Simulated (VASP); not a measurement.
# SbPt (P6_3/mmc) in VASP: single point with r2SCAN

Aim: the single point of SbPt with r2SCAN.

All numbers are computed with VASP 6.6.1; they aren't measurements. Logs are shortened: lines on timing, memory, paths and dates and some standing lists are left out, and cuts for length are marked.

## Step 1: The cell of the first run

Symmetry: P6_3/mmc, No. 194, hexagonal system. The conventional cell has a = 4.182 Å, b = 4.182 Å, c = 5.519 Å, α = 90.00°, β = 90.00°, γ = 120.00°. Sb (site symmetry -6m2) has 6 Pt at 2.78 Å and 6 Sb at 3.67 Å within 3.7 Å. Pt (site symmetry -3m) has 2 Pt at 2.76 Å and 6 Sb at 2.78 Å within 3.6 Å.

## Step 2: Single point, r2SCAN

Input file POSCAR:

```
SbPt
1.0
    4.1820073727      0.0000000000      0.0000000000
   -2.0910036864      3.6217246235      0.0000000000
    0.0000000000      0.0000000000      5.5193760804
Sb Pt
2 2
Direct
    0.3333333333      0.6666666667      0.2500000000
    0.6666666667      0.3333333333      0.7500000000
    0.0000000000      0.0000000000      0.0000000000
    0.0000000000      0.0000000000      0.5000000000
```

Input file INCAR.step1:

```
  PREC = Accurate
  ENCUT = 520
  ISMEAR = 0
  SIGMA = 0.1
  LREAL = F
  LASPH = T
  NELM = 100
  NBANDS = 23
  GGA = PE
  ALGO = Normal
  EDIFF = 1E-4
  LWAVE = T
  LCHARG = F
```

Input file INCAR.step2:

```
  PREC = Accurate
  ENCUT = 520
  EDIFF = 1E-6
  ISMEAR = 0
  SIGMA = 0.1
  LREAL = F
  LASPH = T
  NELM = 100
  ALGO = Normal
  ISIF = 2
  LWAVE = F
  LCHARG = F
  METAGGA = R2SCAN
  LMIXTAU = T
  NBANDS = 23
  ISTART = 1
```

Input file KPOINTS:

```
regular mesh
0
Gamma
  12 12 8
```

Potentials or basis: VASP PAW PBE potentials, release 64 (Sb, Pt).

Run with:

```sh
cat potpaw_PBE.64/Sb/POTCAR potpaw_PBE.64/Pt/POTCAR > POTCAR
cp INCAR.step1 INCAR
mpirun -np 1 vasp_std > vasp.out
cp INCAR.step2 INCAR
mpirun -np 1 vasp_std > vasp.out
```

OUTCAR:

```text
PREC = Accurate
   ENCUT = 520
   EDIFF = 1E-6
   ISMEAR = 0
   LREAL = F
   LASPH = T
   NELM = 100
   ISIF = 2
   METAGGA = R2SCAN
   ISTART = 1

 ion  position               nearest neighbor table
   1  0.333  0.667  0.250-   3 2.78   4 2.78   3 2.78   4 2.78   3 2.78   4 2.78   2 3.67   2 3.67
                             2 3.67   2 3.67   2 3.67   2 3.67
   2  0.667  0.333  0.750-   3 2.78   4 2.78   3 2.78   4 2.78   3 2.78   4 2.78   1 3.67   1 3.67
                             1 3.67   1 3.67   1 3.67   1 3.67
   3  0.000  0.000  0.000-   4 2.76   4 2.76   1 2.78   2 2.78   1 2.78   2 2.78   2 2.78   1 2.78

   4  0.000  0.000  0.500-   3 2.76   3 2.76   1 2.78   2 2.78   1 2.78   2 2.78   2 2.78   1 2.78

  LATTYP: Found a hexagonal cell.
 ALAT       =     4.1820073727
 C/A-ratio  =     1.3197910928

  Lattice vectors:

 A1 = (   4.1820073727,   0.0000000000,   0.0000000000)
 A2 = (  -2.0910036864,   3.6217246235,   0.0000000000)
 A3 = (   0.0000000000,   0.0000000000,   5.5193760804)

Analysis of symmetry for initial positions (statically):
=====================================================================
 Subroutine PRICEL returns:
 Original cell was already a primitive cell.

 Routine SETGRP: Setting up the symmetry group for a
 hexagonal supercell.

 Subroutine GETGRP returns: Found 24 space group operations
 (whereof 12 operations were pure point group operations)
 out of a pool of 24 trial point group operations.

The static configuration has the point symmetry D_3d.
 The point group associated with its full space group is D_6h.

Analysis of symmetry for dynamics (positions and initial velocities):
=====================================================================
 Subroutine PRICEL returns:
 Original cell was already a primitive cell.

 Routine SETGRP: Setting up the symmetry group for a
 hexagonal supercell.

 Subroutine GETGRP returns: Found 24 space group operations
 (whereof 12 operations were pure point group operations)
 out of a pool of 24 trial point group operations.

The dynamic configuration has the point symmetry D_3d.
 The point group associated with its full space group is D_6h.

 Subroutine INISYM returns: Found 24 space group operations
 (whereof 12 operations are pure point group operations),
 and found     1 'primitive' translations

----------------------------------------------------------------------------------------

                                     Primitive cell

  volume of cell :      83.5969

  direct lattice vectors                    reciprocal lattice vectors
[... 88 lines left out ...]
   LASPH  =      T    aspherical Exc in radial PAW
   ENCUT  =  520.0 eV  38.22 Ry    6.18 a.u.   7.78  7.78 10.26*2*pi/ulx,y,z
   NELM   =    100;   NELMIN=  2; NELMDL=  0     # of ELM steps
   EDIFF  = 0.1E-05   stopping-criterion for ELM
   LREAL  =      F    real-space projection
[... 7 lines left out ...]
   TEBEG  =    0.0;   TEEND  =   0.0 temperature during run
   PSTRESS=    0.0 pullay stress
   NELECT =      30.0000    total number of electrons
   NUPDOWN=      -1.0000    fix difference up-down
   EMIN   =  10.00;   EMAX   =-10.00  energy-range for DOS
   EFERMI =   0.00;   METHOD = LEGACY
   ISMEAR =     0;   SIGMA  =   0.10  broadening in eV -4-tet -1-fermi 0-gaus
   EFERMI_NEDOS =   21; number of points for ismear=-14 and -15
   IALGO  =     38    algorithm
   IMIX   =      4    mixing-type and parameters
     AMIX     =   0.40;   BMIX     =  1.00
     AMIX_MAG =   1.60;   BMIX_MAG =  1.00
  volume/ion in A,a.u.               =      20.90       141.03
  Fermi-wavevector in a.u.,A,eV,Ry     =   1.163372  2.198454 18.414585  1.353434
  Thomas-Fermi vector in A             =   2.299922
   LORBIT       =      0    0 simple, 1 ext, 2 COOP (PROOUT), +10 PAW based schemes
   METAGGA = R2SCAN    functional components
   LHFCALC =     F    Hartree Fock is set to
   AEXX    =    0.0000 exact exchange contribution
   IVDW    =     0    specifies the selected vdW correction
   LEPSILON=     F    determine dielectric tensor
   LRPA    =     F    only Hartree local field effects (RPA)
 non-spin polarized calculation
 Gauss-broadening in eV      SIGMA  =   0.10
  energy-cutoff  :      520.00
  volume of cell :       83.60
 maximum number of plane-waves:      2283
 NGX is ok and might be reduce to    32
   NGX = 15   NGY = 15   NGZ = 21

 number of electron      30.0000007 magnetization

 Free energy of the ion-electron system (eV)
  ---------------------------------------------------
  ext. energy  EPLUGINS =         0.00000000
  ---------------------------------------------------
  free energy    TOTEN  =      -156.17331890 eV

  energy without entropy =     -156.16494625  energy(sigma->0) =     -156.16913258

 E-fermi :   9.6064     XC(G=0): -12.0617

 val. band max:        9.6034729931   @ k =   0.3333   0.0000   0.3750
 cond. band min:       9.6065440098   @ k =   0.2500   0.0000   0.0000
 fundamental gap:      0.0030710167
 Fermi energy:         9.6063732147

 k-point     1 :       0.0000    0.0000    0.0000
  band No.  band energies     occupation
      1      -3.6025      2.00000
      2       0.4045      2.00000
      3       2.4580      2.00000
      4       3.4743      2.00000
      5       3.4743      2.00000
      6       3.6444      2.00000
[... 613 lines left out ...]
     22      16.3708      0.00000
     23      17.5437      0.00000

 [... further k-points ...]

------------------------ aborting loop because EDIFF is reached ----------------------------------------

  FORCE on cell =-STRESS in cart. coord.  units (eV):
  Direction    XX          YY          ZZ          XY          YZ          ZX
  --------------------------------------------------------------------------------------
  -------------------------------------------------------------------------------------
  Total       -0.0691130     -0.0691130     -0.0277195      0.0000000      0.0000000     -0.0000000
  in kB       -1.3245860     -1.3245860     -0.5312577      0.0000000      0.0000000     -0.0000000
  external PRESSURE =      -1.0601432 kB  Pullay stress =       0.0000000 kB

 VOLUME and BASIS-vectors are now :
 -----------------------------------------------------------------------------
  energy-cutoff  :      520.00
  volume of cell :       83.60
      direct lattice vectors                 reciprocal lattice vectors
     4.182007373  0.000000000  0.000000000     0.239119617  0.138055775  0.000000000
    -2.091003686  3.621724624  0.000000000     0.000000000  0.276111550  0.000000000
     0.000000000  0.000000000  5.519376080     0.000000000  0.000000000  0.181179899

 POSITION                                       TOTAL-FORCE (eV/Angst)
 -----------------------------------------------------------------------------------
     -0.00000      2.41448      1.37984         0.000000     -0.000000      0.000000
      2.09100      1.20724      4.13953        -0.000000      0.000000      0.000000
      0.00000      0.00000      0.00000        -0.000000      0.000000      0.000000
      0.00000      0.00000      2.75969        -0.000000      0.000000      0.000000
 -----------------------------------------------------------------------------------
    total drift:                               -0.000000      0.000000     -0.000000

  FREE ENERGIE OF THE ION-ELECTRON SYSTEM (eV)
  ---------------------------------------------------
  free  energy   TOTEN  =      -156.1733189041 eV

  energy  without entropy=     -156.1649462543  energy(sigma->0) =     -156.16913258
```

OUTCAR.step1:

```text
PREC = Accurate
   ENCUT = 520
   ISMEAR = 0
   LREAL = F
[... 859 lines left out ...]
     -0.00000      2.41448      1.37984         0.000000     -0.000000      0.000000
      2.09100      1.20724      4.13953        -0.000000      0.000000      0.000000
      0.00000      0.00000      0.00000         0.000000      0.000000      0.000000
      0.00000      0.00000      2.75969         0.000000      0.000000      0.000000
 -----------------------------------------------------------------------------------
    total drift:                               -0.000000      0.000000     -0.000000

  FREE ENERGIE OF THE ION-ELECTRON SYSTEM (eV)
  ---------------------------------------------------
  free  energy   TOTEN  =       -22.1144834036 eV

  energy  without entropy=      -22.1056661138  energy(sigma->0) =      -22.11007476
```

OSZICAR.step1:

```text
N       E                     dE             d eps       ncg     rms          rms(c)
DAV:   1     0.164823081059E+03    0.16482E+03   -0.12448E+04  4370   0.114E+03
DAV:   2    -0.158780409786E+02   -0.18070E+03   -0.16802E+03  5211   0.226E+02
DAV:   3    -0.225538334550E+02   -0.66758E+01   -0.65408E+01  5312   0.462E+01
DAV:   4    -0.226251507056E+02   -0.71317E-01   -0.71269E-01  4742   0.526E+00
DAV:   5    -0.226262202372E+02   -0.10695E-02   -0.10695E-02  5437   0.679E-01    0.125E+01
DAV:   6    -0.222202915110E+02    0.40593E+00   -0.14710E+00  4874   0.941E+00    0.648E+00
DAV:   7    -0.221369606686E+02    0.83331E-01   -0.17440E-01  4538   0.319E+00    0.333E+00
DAV:   8    -0.221145512632E+02    0.22409E-01   -0.70960E-02  4888   0.193E+00    0.328E-01
DAV:   9    -0.221144479375E+02    0.10333E-03   -0.17332E-03  5042   0.252E-01    0.221E-01
DAV:  10    -0.221144834036E+02   -0.35466E-04   -0.87460E-04  4573   0.165E-01
   1 F= -.22114483E+02 E0= -.22110075E+02  d E =-.881729E-02
```

Wall time 7.7 min (1 thread of AMD EPYC 7R13 (Zen 3), shared host); peak memory 0.3 GiB.

Results:

```yaml
Free_energy: -156.1733 eV
Pressure: -0.1 GPa
Band_gap_on_the_k_mesh: zero (bands 15 and 16 overlap by 4.22 eV)
```

Stress tensor (GPa, compression positive):
```
-0.13  0.00  0.00
 0.00 -0.13  0.00
 0.00  0.00 -0.05
```

Caveat: the PAW data sets were made with another functional, which shifts forces and pressure a little; spin-orbit coupling is left out, which moves the levels of the heavy elements.
